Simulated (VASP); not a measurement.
# H18CO9 in VASP: single point with r2SCAN+D3(BJ)

Aim: the single point of H18CO9 with r2SCAN+D3(BJ).

Program: VASP 6.6.1. These are calculated values, not measurements. Logs are shortened: lines on timing, memory, paths and dates and some standing lists are left out, and cuts for length are marked.

### 1 The cell of the first run

The cell holds a disordered packing, 28 atoms: a = 6.702 Å, b = 6.702 Å, c = 6.702 Å, α = 90.00°, β = 90.00°, γ = 90.00°.

### 2 Single point, r2SCAN+D3(BJ)

File POSCAR:

```
H18CO9
1.0
    6.7017590000      0.0000000000      0.0000000000
    0.0000000000      6.7017590000      0.0000000000
    0.0000000000      0.0000000000      6.7017590000
O H C
9 18 1
Direct
    0.1871674312      0.4844417952      0.4857675110
   -0.0354256307      0.0493829265      0.8319306197
    0.6132475235      0.7153473193      0.4720595161
    0.2794974074     -0.0211587017      0.5072364517
    0.6019806031      0.1897593718      0.2183478012
    0.3838958955      0.5129377978      1.0762971045
    1.0229759073      0.4621684840      0.8784035598
    0.7593896966      0.7466248044      0.0487381415
    0.5876134740      0.2940712041      0.6035060455
    0.3141307681      0.4425539959      0.5391591658
    0.2198272602      0.5271998755      0.3513814412
   -0.0131082354      0.1923832339      0.8511916553
    0.0458351815      0.0155848596      0.7169105356
    0.6775418286      0.7205041830      0.3422884262
    0.6364929059      0.5827703785      0.5238443118
    0.3258569846      0.0548084909      0.3928650611
    0.3548863522     -0.1452147074      0.4977162397
    0.7111910398      0.1105776413      0.1691141047
    0.6377794859      0.2266220197      0.3555646596
    0.4809369559      0.6163289011      1.0474226799
    0.4658483074      0.3980556394      1.1129831639
    1.1541465979      0.4828703850      0.9405786684
    1.0416726034      0.4990835208      0.7389299906
    0.8205465965      0.8560370861     -0.0239072542
    0.8418912629      0.6345379996      0.0051488001
    0.6176851194     -0.0005137344      0.6630458193
    0.4826383815      0.1592214090      0.8537084646
    0.5607356956      0.1462639213      0.7073969154
```

File INCAR.step1:

```
ALGO     = Normal         # electronic algorithm
EDIFF    = 1E-4           # SCF threshold, eV
ENCUT    = 520            # plane-wave cutoff, eV
GGA      = PE             # functional
ISMEAR   = -1             # smearing method
LASPH    = T              # aspherical terms in the spheres
LCHARG   = F              # write CHGCAR
LREAL    = Auto         
LWAVE    = T              # write WAVECAR
NBANDS   = 58             # bands
NELM     = 60             # most SCF steps
PREC     = Accurate       # precision mode
SIGMA    = 0.02           # smearing width, eV
```

File INCAR.step2:

```
ALGO     = Normal         # electronic algorithm
EDIFF    = 1E-6           # SCF threshold, eV
ENCUT    = 520            # plane-wave cutoff, eV
ISIF     = 2              # what is computed and relaxed
ISMEAR   = -1             # smearing method
ISTART   = 1            
IVDW     = 12             # dispersion correction
LASPH    = T              # aspherical terms in the spheres
LCHARG   = F              # write CHGCAR
LMIXTAU  = T            
LREAL    = Auto         
LWAVE    = F              # write WAVECAR
METAGGA  = R2SCAN         # meta-GGA
NBANDS   = 58             # bands
NELM     = 60             # most SCF steps
PREC     = Accurate       # precision mode
SIGMA    = 0.02           # smearing width, eV
VDW_A1   = 0.49484001   
VDW_A2   = 5.73083694   
VDW_S6   = 1.0          
VDW_S8   = 0.78981345
```

File KPOINTS:

```
k-points
0
Gamma
  1 1 1
```

Potentials or basis: VASP PAW PBE potentials, release 64 (O, H, C).

Launch:

```console
$ cat potpaw_PBE.64/O/POTCAR potpaw_PBE.64/H/POTCAR potpaw_PBE.64/C/POTCAR > POTCAR
$ cp INCAR.step1 INCAR
$ mpirun -np 1 vasp_gam > vasp.out
$ cp INCAR.step2 INCAR
$ mpirun -np 1 vasp_gam > vasp.out
```

OUTCAR:

```text
EDIFF = 1E-6
   ENCUT = 520
   ISIF = 2
   ISMEAR = -1
   ISTART = 1
   IVDW = 12
   LASPH = T
   LREAL = Auto
   METAGGA = R2SCAN
   NELM = 60
   PREC = Accurate
 IVDW          = 12

 ion  position               nearest neighbor table
   1  0.187  0.484  0.486-  10 0.96  11 0.97
   2  0.965  0.049  0.832-  13 0.97  12 0.98
   3  0.613  0.715  0.472-  15 0.97  14 0.97
   4  0.279  0.979  0.507-  16 0.97  17 0.97
   5  0.602  0.190  0.218-  18 0.96  19 0.98
   6  0.384  0.513  0.076-  20 0.97  21 0.98
   7  0.023  0.462  0.878-  23 0.97  22 0.98
   8  0.759  0.747  0.049-  24 0.97  25 0.98
   9  0.588  0.294  0.604-  28 1.22
  10  0.314  0.443  0.539-   1 0.96
  11  0.220  0.527  0.351-   1 0.97
  12  0.987  0.192  0.851-   2 0.98
  13  0.046  0.016  0.717-   2 0.97
  14  0.678  0.721  0.342-   3 0.97
[... 11 lines left out ...]
  26  0.618  0.999  0.663-  28 1.10
  27  0.483  0.159  0.854-  28 1.11
  28  0.561  0.146  0.707-  26 1.10  27 1.11   9 1.22

  LATTYP: Found a simple cubic cell.
 ALAT       =     6.7017590000

  Lattice vectors:

 A1 = (   6.7017590000,   0.0000000000,   0.0000000000)
 A2 = (   0.0000000000,   6.7017590000,   0.0000000000)
 A3 = (   0.0000000000,   0.0000000000,   6.7017590000)

Analysis of symmetry for initial positions (statically):
=====================================================================
 Subroutine PRICEL returns:
 Original cell was already a primitive cell.

 Routine SETGRP: Setting up the symmetry group for a
 simple cubic supercell.

 Subroutine GETGRP returns: Found  1 space group operations
 (whereof  1 operations were pure point group operations)
 out of a pool of 48 trial point group operations.

The static configuration has the point symmetry C_1 .

Analysis of symmetry for dynamics (positions and initial velocities):
=====================================================================
 Subroutine PRICEL returns:
 Original cell was already a primitive cell.

 Routine SETGRP: Setting up the symmetry group for a
 simple cubic supercell.

 Subroutine GETGRP returns: Found  1 space group operations
 (whereof  1 operations were pure point group operations)
[... 128 lines left out ...]
   ENCUT  =  520.0 eV  38.22 Ry    6.18 a.u.  12.46 12.46 12.46*2*pi/ulx,y,z
   NELM   =     60;   NELMIN=  2; NELMDL=  0     # of ELM steps
   EDIFF  = 0.1E-05   stopping-criterion for ELM
   LREAL  =      T    real-space projection
   EDIFFG = 0.1E-04   stopping-criterion for IOM
   NSW    =      0    number of steps for IOM
   IBRION =     -1    ionic relax: 0-MD 1-quasi-New 2-CG
   NFREE  =      0    steps in history (QN), initial steepest desc. (CG)
   ISIF   =      2    stress and relaxation
   ISYM   =      2    0-nonsym 1-usesym 2-fastsym
   POTIM  = 0.5000    time-step for ionic-motion
   TEBEG  =    0.0;   TEEND  =   0.0 temperature during run
   PSTRESS=    0.0 pullay stress
   NELECT =      76.0000    total number of electrons
   NUPDOWN=      -1.0000    fix difference up-down
   EMIN   =  10.00;   EMAX   =-10.00  energy-range for DOS
   EFERMI =   0.00;   METHOD = LEGACY
   ISMEAR =    -1;   SIGMA  =   0.02  broadening in eV -4-tet -1-fermi 0-gaus
   EFERMI_NEDOS =   21; number of points for ismear=-14 and -15
   IALGO  =     38    algorithm
   IMIX   =      4    mixing-type and parameters
     AMIX     =   0.40;   BMIX     =  1.00
     AMIX_MAG =   1.60;   BMIX_MAG =  1.00
  volume/ion in A,a.u.               =      10.75        72.54
  Fermi-wavevector in a.u.,A,eV,Ry     =   1.034722  1.955342 14.567086  1.070651
  Thomas-Fermi vector in A             =   2.169031
   LORBIT       =      0    0 simple, 1 ext, 2 COOP (PROOUT), +10 PAW based schemes
   METAGGA = R2SCAN    functional components
   LHFCALC =     F    Hartree Fock is set to
   AEXX    =    0.0000 exact exchange contribution
   IVDW    =    12    specifies the selected vdW correction
   LEPSILON=     F    determine dielectric tensor
   LRPA    =     F    only Hartree local field effects (RPA)
 non-spin polarized calculation
  energy-cutoff  :      520.00
  volume of cell :      301.00
 maximum number of plane-waves:      4109
 NGX is ok and might be reduce to    50

 number of electron      76.0000010 magnetization

 Free energy of the ion-electron system (eV)
  ---------------------------------------------------
  ext. energy  EPLUGINS =         0.00000000
  ---------------------------------------------------
  free energy    TOTEN  =      -150.62838705 eV

  energy without entropy =     -150.62838705  energy(sigma->0) =     -150.62838705

 E-fermi :  -3.4718     XC(G=0):  -6.8933

 val. band max:       -3.9995179862   @ k =   0.0000   0.0000   0.0000
 cond. band min:       0.7192867660   @ k =   0.0000   0.0000   0.0000
 fundamental gap:      4.7188047521
 Fermi energy:        -3.4717637107

 k-point     1 :       0.0000    0.0000    0.0000
  band No.  band energies     occupation
      1     -25.4595      2.00000
      2     -24.1043      2.00000
      3     -23.9015      2.00000
      4     -23.6675      2.00000
      5     -23.5890      2.00000
      6     -23.5351      2.00000
[... 42 lines left out ...]
     49       6.5868      0.00000
     50       6.9335      0.00000
 [bands above 50 left out]

------------------------ aborting loop because EDIFF is reached ----------------------------------------

 Edisp (eV)   -0.46775

 E8    (eV) :    -0.0692

  FORCE on cell =-STRESS in cart. coord.  units (eV):
  Direction    XX          YY          ZZ          XY          YZ          ZX
  --------------------------------------------------------------------------------------
  -------------------------------------------------------------------------------------
  Total      -2.92022    -0.24711    -2.14657     0.04607     0.03419     1.42958
  in kB     -15.54390    -1.31533   -11.42587     0.24524     0.18200     7.60946
  external pressure =       -9.43 kB  Pullay stress =        0.00 kB

 VOLUME and BASIS-vectors are now :
 -----------------------------------------------------------------------------
  energy-cutoff  :      520.00
  volume of cell :      301.00
      direct lattice vectors                 reciprocal lattice vectors
     6.701759000  0.000000000  0.000000000     0.149214557  0.000000000  0.000000000
     0.000000000  6.701759000  0.000000000     0.000000000  0.149214557  0.000000000
     0.000000000  0.000000000  6.701759000     0.000000000  0.000000000  0.149214557

 POSITION                                       TOTAL-FORCE (eV/Angst)
 -----------------------------------------------------------------------------------
      1.25435      3.24661      3.25550        -0.116987      0.011853     -0.026313
      6.46434      0.33095      5.57540        -0.072415      0.080930      0.047364
      4.10984      4.79409      3.16363        -0.069662      0.048775      0.024366
      1.87312      6.55996      3.39938        -0.002626      0.020372     -0.037650
      4.03433      1.27172      1.46331        -0.122535      0.081133     -0.059527
      2.57278      3.43759      0.51132        -0.143561     -0.051828      0.014357
[... 20 lines left out ...]
      3.23453      1.06706      5.72135         0.189817     -0.010361     -0.205149
      3.75792      0.98023      4.74080        -0.054304     -0.338567      0.359151
 -----------------------------------------------------------------------------------
    total drift:                                0.002116      0.003101      0.003821

  FREE ENERGIE OF THE ION-ELECTRON SYSTEM (eV)
  ---------------------------------------------------
  free  energy   TOTEN  =      -151.0961365598 eV

  energy  without entropy=     -151.0961365598  energy(sigma->0) =     -151.09613656
```

Run time: 3 min. Hardware: 1 thread of Intel Xeon 6975P-C (Granite Rapids), shared host; peak memory 0.37 GiB.

What came out:

* Free energy: -151.0961 eV
* Pressure: -0.9 GPa
* Largest force: 0.497 eV/Å
* Dispersion energy per atom: -0.017 eV

Forces in eV/Å, atoms in the order of the input:
```
O   -0.117  0.012 -0.026
O   -0.072  0.081  0.047
O   -0.070  0.049  0.024
O   -0.003  0.020 -0.038
O   -0.123  0.081 -0.060
O   -0.144 -0.052  0.014
O    0.022 -0.021 -0.024
O   -0.174 -0.225  0.187
O    0.029  0.330 -0.274
H    0.169 -0.082  0.086
H   -0.008  0.043 -0.029
H   -0.033  0.072  0.097
H    0.040 -0.116 -0.082
H    0.043  0.050 -0.150
H   -0.012 -0.052  0.077
H   -0.129 -0.069  0.109
H    0.068  0.009  0.000
H    0.075 -0.097 -0.131
H   -0.083  0.078  0.191
H    0.116  0.220 -0.050
H    0.019 -0.178  0.049
H    0.032  0.011  0.067
H    0.038 -0.031 -0.048
H    0.142  0.358 -0.182
H    0.081 -0.190 -0.037
H   -0.042  0.048  0.027
H    0.190 -0.010 -0.205
C   -0.054 -0.339  0.359
```

Levels at points of the mesh, in eV from the Fermi level:
```
           k point  band 35  band 36  band 37  band 38  band 39  band 40  band 41  band 42
(0.00, 0.00, 0.00)    -1.16    -1.01    -0.97    -0.53     4.19     4.92     7.83     7.92
```

Caveat: the k points lie up to 0.94 Å⁻¹ apart, too coarse for converged energies, forces and pressures; the PAW data sets were made with another functional, which shifts forces and pressure a little.
